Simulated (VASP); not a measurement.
Here is a VASP 6.6.1 calculation.

POSCAR

```
GaP
1.0
    0.0000000000      2.7255000000      2.7255000000
    2.7255000000      0.0000000000      2.7255000000
    2.7255000000      2.7255000000      0.0000000000
Ga P
1 1
Direct
    0.0000000000      0.0000000000      0.0000000000
    0.2500000000      0.2500000000      0.2500000000
```

File INCAR.step1:

```
SYSTEM = GaP
PREC = Accurate
ENCUT = 550
ISMEAR = 0
SIGMA = 0.02
LREAL = .False.
LASPH = .True.
NELM = 120
GGA = PE
ALGO = Normal
EDIFF = 1E-5
LWAVE = .True.
LCHARG = .False.
GGA_COMPAT = .False.
IBRION = 2
ISIF = 3
EDIFFG = -0.005
NELMIN = 4
NSW = 100
```

File INCAR.step2:

```
SYSTEM = GaP
PREC = Accurate
ENCUT = 550
EDIFF = 1E-7
ISMEAR = 0
SIGMA = 0.02
LREAL = .False.
LASPH = .True.
NELM = 120
ALGO = Normal
ISIF = 3
LWAVE = .False.
LCHARG = .False.
METAGGA = R2SCAN
LMIXTAU = .True.
IBRION = 2
NSW = 100
EDIFFG = -0.002
ISTART = 1
GGA_COMPAT = .False.
NELMIN = 4
```

KPOINTS

```
regular mesh
0
Gamma
  8 8 8
  0 0 0
```

Potentials or basis: VASP PAW PBE potentials, release 64 (Ga_d, P).

Run with:

```sh
$ cat potpaw_PBE.64/Ga_d/POTCAR potpaw_PBE.64/P/POTCAR > POTCAR
$ cp INCAR.step1 INCAR
$ mpirun -np 1 vasp_std > vasp.out
$ cp INCAR.step2 INCAR
$ mpirun -np 1 vasp_std > vasp.out
```

Question: Estimate the space group after relaxing (to 0.1 Å).

Answer: F-43m (No. 216).

Question: Estimate the band gap on the k mesh.

Answer: 1.90 eV (least direct gap 2.35 eV).

Question: What does it give for the relaxed cell?

Answer: a = 3.854 Å, b = 3.854 Å, c = 3.854 Å, α = 60.00°, β = 60.00°, γ = 60.00°.

Question: Estimate the relaxed volume.

Answer: 20.23 Å³/atom.

Final structure:
```cif
data_structure
_symmetry_space_group_name_H-M 'P 1'
_symmetry_Int_Tables_number 1
_cell_length_a 3.8537
_cell_length_b 3.8537
_cell_length_c 3.8537
_cell_angle_alpha 60.000
_cell_angle_beta 60.000
_cell_angle_gamma 60.000
_cell_volume 40.47
loop_
_atom_site_label
_atom_site_type_symbol
_atom_site_fract_x
_atom_site_fract_y
_atom_site_fract_z
_atom_site_occupancy
Ga1 Ga 0.00000 0.00000 0.00000 1
P1 P 0.25000 0.25000 0.25000 1
```

Caveat: the PAW data sets were made with another functional, which shifts forces and pressure a little. A k mesh can miss the band edges.

The r2SCAN cell relaxation behind this (2 atoms in its input) took 4.8 min (wall time) on one MPI rank of Intel Xeon 8481C. The host was shared with other jobs, which can slow a run.
